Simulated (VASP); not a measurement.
# LiH (Fm-3m) in VASP: settings compared

The runs below take LiH through single point, with PBE, PBEsol.

Program: VASP 6.6.1. These are calculated values, not measurements. Logs are shortened: lines on timing, memory, paths and dates and some standing lists are left out, and cuts for length are marked.

### 1 The cell of the first run

It takes space group Fm-3m (No. 225, cubic). The conventional cell has a = 3.997 Å, b = 3.997 Å, c = 3.997 Å, α = 90.00°, β = 90.00°, γ = 90.00°. Li (site symmetry m-3m) has 6 H at 2.00 Å within 2.6 Å. Within 2.6 Å of H (site symmetry m-3m) lie 6 Li at 2.00 Å.

### 2 Single point, PBE

INCAR reads:

```
SYSTEM = LiH
ALGO = Normal ; EDIFF = 1E-6
ENCUT = 750 ; GGA = PE
GGA_COMPAT = .FALSE. ; ISIF = 2
ISMEAR = 0 ; LASPH = .TRUE.
LCHARG = .TRUE. ; LELF = .TRUE.
LREAL = .FALSE. ; LVHAR = .TRUE.
LWAVE = .FALSE. ; NBANDS = 9
NELM = 120 ; PREC = Accurate
SIGMA = 0.01
```

KPOINTS reads:

```
k-points
0
G
  4 4 4
  0 0 0
```

POSCAR reads:

```
LiH
1.0
    0.0000000000      1.9984726907      1.9984726907
    1.9984726907      0.0000000000      1.9984726907
    1.9984726907      1.9984726907      0.0000000000
Li H
1 1
Direct
    0.0000000000      0.0000000000      0.0000000000
    0.5000000000      0.5000000000      0.5000000000
```

Potentials or basis: VASP PAW PBE potentials, release 64 (Li_sv, H).

The run is started by

```console
> cat potpaw_PBE.64/Li_sv/POTCAR potpaw_PBE.64/H/POTCAR > POTCAR
> mpirun -np 1 vasp_std > vasp.out
```

OUTCAR:

```text
SYSTEM = LiH
   EDIFF = 1E-6
   ENCUT = 750
   GGA = PE
   ISIF = 2
   ISMEAR = 0
   LASPH = .TRUE.
   LREAL = .FALSE.
   NELM = 120
   PREC = Accurate

 ion  position               nearest neighbor table
   1  0.000  0.000  0.000-
   2  0.500  0.500  0.500-

  LATTYP: Found a face centered cubic cell.
 ALAT       =     3.9969453814

  Lattice vectors:

 A1 = (   0.0000000000,   1.9984726907,   1.9984726907)
 A2 = (   1.9984726907,   0.0000000000,   1.9984726907)
 A3 = (   1.9984726907,   1.9984726907,   0.0000000000)

Analysis of symmetry for initial positions (statically):
=====================================================================
 Subroutine PRICEL returns:
 Original cell was already a primitive cell.

 Routine SETGRP: Setting up the symmetry group for a
 face centered cubic supercell.

 Subroutine GETGRP returns: Found 48 space group operations
 (whereof 48 operations were pure point group operations)
 out of a pool of 48 trial point group operations.

The static configuration has the point symmetry O_h .

Analysis of symmetry for dynamics (positions and initial velocities):
=====================================================================
 Subroutine PRICEL returns:
 Original cell was already a primitive cell.

 Routine SETGRP: Setting up the symmetry group for a
 face centered cubic supercell.

 Subroutine GETGRP returns: Found 48 space group operations
 (whereof 48 operations were pure point group operations)
 out of a pool of 48 trial point group operations.

The dynamic configuration has the point symmetry O_h .

 Subroutine INISYM returns: Found 48 space group operations
 (whereof 48 operations are pure point group operations),
 and found     1 'primitive' translations

----------------------------------------------------------------------------------------

                                     Primitive cell

  volume of cell :      15.9634

  direct lattice vectors                    reciprocal lattice vectors
     0.000000000  1.998472691  1.998472691    -0.250191060  0.250191060  0.250191060
     1.998472691  0.000000000  1.998472691     0.250191060 -0.250191060  0.250191060
     1.998472691  1.998472691  0.000000000     0.250191060  0.250191060 -0.250191060

  length of vectors
     2.826267183  2.826267183  2.826267183     0.433343627  0.433343627  0.433343627

  position of ions in fractional coordinates (direct lattice)
     0.000000000  0.000000000  0.000000000
     0.500000000  0.500000000  0.500000000

  ion indices of the primitive-cell ions
   primitive index   ion index
                 1           1
                 2           2

----------------------------------------------------------------------------------------

 KPOINTS: k-points

Automatic generation of k-mesh.
 Grid dimensions read from file:
 generate k-points for:    4    4    4

 Generating k-lattice:

  Cartesian coordinates                     Fractional coordinates (reciprocal lattice)
    -0.062547765  0.062547765  0.062547765     0.250000000  0.000000000  0.000000000
     0.062547765 -0.062547765  0.062547765     0.000000000  0.250000000  0.000000000
     0.062547765  0.062547765 -0.062547765     0.000000000  0.000000000  0.250000000

  Length of vectors
     0.108335907  0.108335907  0.108335907

  Shift w.r.t. Gamma in fractional coordinates (k-lattice)
     0.000000000  0.000000000  0.000000000

 Subroutine IBZKPT returns following result:
 ===========================================

 Found      8 irreducible k-points:

 Following reciprocal coordinates:
            Coordinates               Weight
  0.000000  0.000000  0.000000      1.000000
  0.250000  0.000000  0.000000      8.000000
  0.500000  0.000000  0.000000      4.000000
  0.250000  0.250000  0.000000      6.000000
  0.500000  0.250000  0.000000     24.000000
 -0.250000  0.250000  0.000000     12.000000
  0.500000  0.500000  0.000000      3.000000
 -0.250000  0.500000  0.250000      6.000000
   k-points           NKPTS =      8   k-points in BZ     NKDIM =      8   number of bands    NBANDS=      9
   number of dos      NEDOS =    301   number of ions     NIONS =      2
   total plane-waves  NPLWV =  21952
   dimension x,y,z NGX =    28 NGY =   28 NGZ =   28
   dimension x,y,z NGXF=    56 NGYF=   56 NGZF=   56
   ions per type =               1   1
   NGX,Y,Z   is equivalent  to a cutoff of  16.47, 16.47, 16.47 a.u.
   NGXF,Y,Z  is equivalent  to a cutoff of  32.94, 32.94, 32.94 a.u.
 SYSTEM =  LiH
   PREC   = accura    normal or accurate (medium, high low for compatibility)
   ISTART =      0    job   : 0-new  1-cont  2-samecut
   ICHARG =      2    charge: 1-file 2-atom 10-const
   ISPIN  =      1    spin polarized calculation?
   LNONCOLLINEAR =      F non collinear calculations
   LSORBIT =      F    spin-orbit coupling
   LASPH  =      T    aspherical Exc in radial PAW
   ENCUT  =  750.0 eV  55.12 Ry    7.42 a.u.   6.31  6.31  6.31*2*pi/ulx,y,z
   NELM   =    120;   NELMIN=  2; NELMDL= -5     # of ELM steps
   EDIFF  = 0.1E-05   stopping-criterion for ELM
   LREAL  =      F    real-space projection
   EDIFFG = 0.1E-04   stopping-criterion for IOM
   NSW    =      0    number of steps for IOM
   IBRION =     -1    ionic relax: 0-MD 1-quasi-New 2-CG
   NFREE  =      0    steps in history (QN), initial steepest desc. (CG)
   ISIF   =      2    stress and relaxation
   ISYM   =      2    0-nonsym 1-usesym 2-fastsym
   POTIM  = 0.5000    time-step for ionic-motion
   TEBEG  =    0.0;   TEEND  =   0.0 temperature during run
   PSTRESS=    0.0 pullay stress
   NELECT =       4.0000    total number of electrons
   NUPDOWN=      -1.0000    fix difference up-down
   EMIN   =  10.00;   EMAX   =-10.00  energy-range for DOS
   EFERMI =   0.00;   METHOD = LEGACY
   ISMEAR =     0;   SIGMA  =   0.01  broadening in eV -4-tet -1-fermi 0-gaus
   EFERMI_NEDOS =   21; number of points for ismear=-14 and -15
   IALGO  =     38    algorithm
   IMIX   =      4    mixing-type and parameters
     AMIX     =   0.40;   BMIX     =  1.00
     AMIX_MAG =   1.60;   BMIX_MAG =  1.00
  volume/ion in A,a.u.               =       7.98        53.86
  Fermi-wavevector in a.u.,A,eV,Ry     =   1.032096  1.950378 14.493217  1.065221
  Thomas-Fermi vector in A             =   2.166276
   LORBIT       =      0    0 simple, 1 ext, 2 COOP (PROOUT), +10 PAW based schemes
   GGA     = PE    functional components
   LHFCALC =     F    Hartree Fock is set to
   AEXX    =    0.0000 exact exchange contribution
   IVDW    =     0    specifies the selected vdW correction
   LEPSILON=     F    determine dielectric tensor
   LRPA    =     F    only Hartree local field effects (RPA)
 non-spin polarized calculation
 Gauss-broadening in eV      SIGMA  =   0.01
  energy-cutoff  :      750.00
  volume of cell :       15.96
 maximum number of plane-waves:       754
 NGX is ok and might be reduce to    28
   NGX = 13   NGY = 13   NGZ = 13

 number of electron       4.0000001 magnetization

 Free energy of the ion-electron system (eV)
  ---------------------------------------------------
  ext. energy  EPLUGINS =         0.00000000
  ---------------------------------------------------
  free energy    TOTEN  =        -6.11213865 eV

  energy without entropy =       -6.11213865  energy(sigma->0) =       -6.11213865

 E-fermi :   0.2675     XC(G=0):  -8.5339

 val. band max:        0.1470796103   @ k =   0.5000   0.5000   0.0000
 cond. band min:       3.1099954942   @ k =   0.5000   0.5000   0.0000
 fundamental gap:      2.9629158838
 Fermi energy:         0.2675335904

 k-point     1 :       0.0000    0.0000    0.0000
  band No.  band energies     occupation
      1     -44.1546      2.00000
      2      -5.3315      2.00000
      3      16.3444      0.00000
      4      18.1114      0.00000
      5      18.1114      0.00000
      6      18.1114      0.00000
      7      22.8489      0.00000
      8      22.8489      0.00000
      9      22.8489      0.00000

 k-point     2 :       0.2500    0.0000    0.0000
  band No.  band energies     occupation
      1     -44.1307      2.00000
      2      -4.2622      2.00000
      3       9.9046      0.00000
      4      15.2958      0.00000
      5      16.8554      0.00000
      6      16.8554      0.00000
      7      22.4017      0.00000
      8      22.4017      0.00000
      9      23.8477      0.00000

 k-point     3 :       0.5000    0.0000    0.0000
  band No.  band energies     occupation
      1     -44.1068      2.00000
      2      -2.5087      2.00000
      3       5.0664      0.00000
      4      13.8833      0.00000
      5      16.7129      0.00000
      6      16.7129      0.00000
      7      19.3010      0.00000
      8      19.3010      0.00000
      9      27.5818      0.00000

 k-point     4 :       0.2500    0.2500    0.0000
  band No.  band energies     occupation
      1     -44.1231      2.00000
      2      -3.7926      2.00000
      3      10.6297      0.00000
      4      13.2235      0.00000
      5      13.2235      0.00000
      6      16.5146      0.00000
      7      17.9564      0.00000
      8      26.9696      0.00000
      9      30.1381      0.00000

 k-point     5 :       0.5000    0.2500    0.0000
  band No.  band energies     occupation
      1     -44.0996      2.00000
      2      -1.6042      2.00000
      3       5.5934      0.00000
      4       9.1024      0.00000
      5      12.6895      0.00000
      6      16.5076      0.00000
      7      21.7828      0.00000
      8      26.5988      0.00000
      9      28.4423      0.00000

 k-point     6 :      -0.2500    0.2500    0.0000
  band No.  band energies     occupation
      1     -44.1072      2.00000
      2      -2.5538      2.00000
      3       7.7050      0.00000
      4       8.4882      0.00000
      5      15.4665      0.00000
      6      16.0472      0.00000
      7      23.4343      0.00000
      8      25.8059      0.00000
      9      27.3356      0.00000

 k-point     7 :       0.5000    0.5000    0.0000
  band No.  band energies     occupation
      1     -44.0924      2.00000
      2       0.1471      2.00000
      3       3.1100      0.00000
      4      10.9919      0.00000
      5      10.9919      0.00000
      6      14.1714      0.00000
      7      17.5065      0.00000
      8      35.0998      0.00000
      9      35.0998      0.00000

 k-point     8 :      -0.2500    0.5000    0.2500
  band No.  band energies     occupation
      1     -44.0920      2.00000
      2      -0.0873      2.00000
      3       5.4106      0.00000
      4       5.4106      0.00000
      5      11.9928      0.00000
      6      17.8724      0.00000
      7      24.3683      0.00000
      8      24.3683      0.00000
      9      28.2775      0.00000

------------------------ aborting loop because EDIFF is reached ----------------------------------------

  FORCE on cell =-STRESS in cart. coord.  units (eV):
  Direction    XX          YY          ZZ          XY          YZ          ZX
  --------------------------------------------------------------------------------------
  -------------------------------------------------------------------------------------
  Total        0.0430398      0.0430398      0.0430398      0.0000000     -0.0000000      0.0000000
  in kB        4.3197296      4.3197296      4.3197296      0.0000000     -0.0000000      0.0000000
  external PRESSURE =       4.3197296 kB  Pullay stress =       0.0000000 kB

 VOLUME and BASIS-vectors are now :
 -----------------------------------------------------------------------------
  energy-cutoff  :      750.00
  volume of cell :       15.96
      direct lattice vectors                 reciprocal lattice vectors
     0.000000000  1.998472691  1.998472691    -0.250191060  0.250191060  0.250191060
     1.998472691  0.000000000  1.998472691     0.250191060 -0.250191060  0.250191060
     1.998472691  1.998472691  0.000000000     0.250191060  0.250191060 -0.250191060

 POSITION                                       TOTAL-FORCE (eV/Angst)
 -----------------------------------------------------------------------------------
      0.00000      0.00000      0.00000        -0.000000      0.000000      0.000000
      1.99847      1.99847      1.99847         0.000000     -0.000000     -0.000000
 -----------------------------------------------------------------------------------
    total drift:                                0.000000      0.000000      0.000000

  FREE ENERGIE OF THE ION-ELECTRON SYSTEM (eV)
  ---------------------------------------------------
  free  energy   TOTEN  =        -6.1121386497 eV

  energy  without entropy=       -6.1121386497  energy(sigma->0) =       -6.11213865
```

Wall time 3.9 s (1 thread of Intel Xeon Platinum 8488C (Sapphire Rapids), shared host); peak memory 0.14 GiB.

What came out:

```yaml
Free_energy: -6.1121 eV
Pressure: 0.4 GPa
Band_gap_on_the_k_mesh: 2.96 eV, direct
```

Caveat: the k points lie up to 0.68 Å⁻¹ apart. A hybrid or GW would open this gap; PBE tends to underestimate it.

### 3 Single point, PBEsol

INCAR reads:

```
SYSTEM = LiH
ALGO = Normal
EDIFF = 1E-6
ENCUT = 750
GGA = PS
GGA_COMPAT = .FALSE.
ISIF = 2
ISMEAR = 0
LASPH = .TRUE.
LCHARG = .FALSE.
LREAL = .FALSE.
LWAVE = .FALSE.
NBANDS = 9
NELM = 120
PREC = Accurate
SIGMA = 0.01
```

KPOINTS is that of step 2.

POSCAR is that of step 2.

Potentials or basis: VASP PAW PBE potentials, release 64 (Li_sv, H).

The run is started by

```console
> cat potpaw_PBE.64/Li_sv/POTCAR potpaw_PBE.64/H/POTCAR > POTCAR
> mpirun -np 1 vasp_std > vasp.out
```

It took 2.8 s on 1 thread of Intel Xeon Platinum 8488C (Sapphire Rapids), shared host; peak memory 0.14 GiB.

Results (log left out):

```yaml
Free_energy: -6.1043 eV
Pressure: -0.1 GPa
Band_gap_on_the_k_mesh: 2.73 eV, direct
```

Levels at points of the mesh, in eV from the valence-band top:
```
           k point  band 1  band 2  band 3  band 4  band 5
(0.00, 0.00, 0.00)  -43.72   -5.59   16.21   17.80   17.80
(0.50, 0.00, 0.00)  -43.67   -2.73    4.69   13.64   16.36
(0.50, 0.50, 0.00)  -43.65    0.00    2.73   10.65   10.65
```

Caveat: the k points lie up to 0.68 Å⁻¹ apart; the PAW data sets were made with another functional, which shifts forces and pressure a little. PBEsol gaps usually lie below the measured ones, often by a third to a half.
